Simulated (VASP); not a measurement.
Set up this calculation in VASP 6.6.1, as the native input.

* Task: single point
* Functional: PBE
* Potentials or basis: VASP PAW PBE potentials, release 64 (P, Sb, B)
* Cutoff: 500 eV
* k mesh: 6 × 6 × 6
* Occupations: gaussian, width 0.01 eV
* Spin: no spin polarisation
* Dipole correction: no
* Further INCAR settings: ALGO = Normal; EDIFF = 1e-06; NBANDS = 16

The structure of B2SbP lies in POSCAR:

```
B2SbP
1.0
    1.7340726544      1.0011673138      5.6870624058
   -1.7340726544      1.0011673138      5.6870624058
    0.0000000000     -2.0023346276      5.6870624058
P Sb B
1 1 2
Direct
    0.0022211912      0.0022211912      0.0022211912
    0.4991154555      0.4991154555      0.4991154555
    0.6331683192      0.6331683192      0.6331683192
    0.1154950342      0.1154950342      0.1154950342
```

One way to write it, as run:

INCAR

```
SYSTEM = B2SbP
  PREC = Accurate
  ENCUT = 500
  EDIFF = 1E-6
  ISMEAR = 0
  SIGMA = 0.01
  LREAL = .FALSE.
  LASPH = .TRUE.
  NELM = 120
  ALGO = Normal
  ISIF = 2
  LWAVE = .FALSE.
  LCHARG = .FALSE.
  GGA = PE
  NBANDS = 16
  GGA_COMPAT = .FALSE.
```

KPOINTS

```
regular mesh
0
G
  6 6 6
  0 0 0
```

Potentials or basis: VASP PAW PBE potentials, release 64 (P, Sb, B).

The run is started by

```sh
$ cat potpaw_PBE.64/P/POTCAR potpaw_PBE.64/Sb/POTCAR potpaw_PBE.64/B/POTCAR > POTCAR
$ mpirun -np 1 vasp_std > vasp.out
```

Results of the run:

```
Pressure               : 1.7 GPa
Largest force          : 0.170 eV/Å
Band gap on the k mesh : 0.46 eV (least direct gap 1.51 eV)
```

Caveat: semilocal functionals underestimate gaps, and a narrow one can read as zero; spin-orbit coupling is left out, which moves the levels of the heavy elements.

Wall time 78 s on 1 thread of Intel Xeon 8481C, with other jobs on the host, peak memory 0.32 GiB.
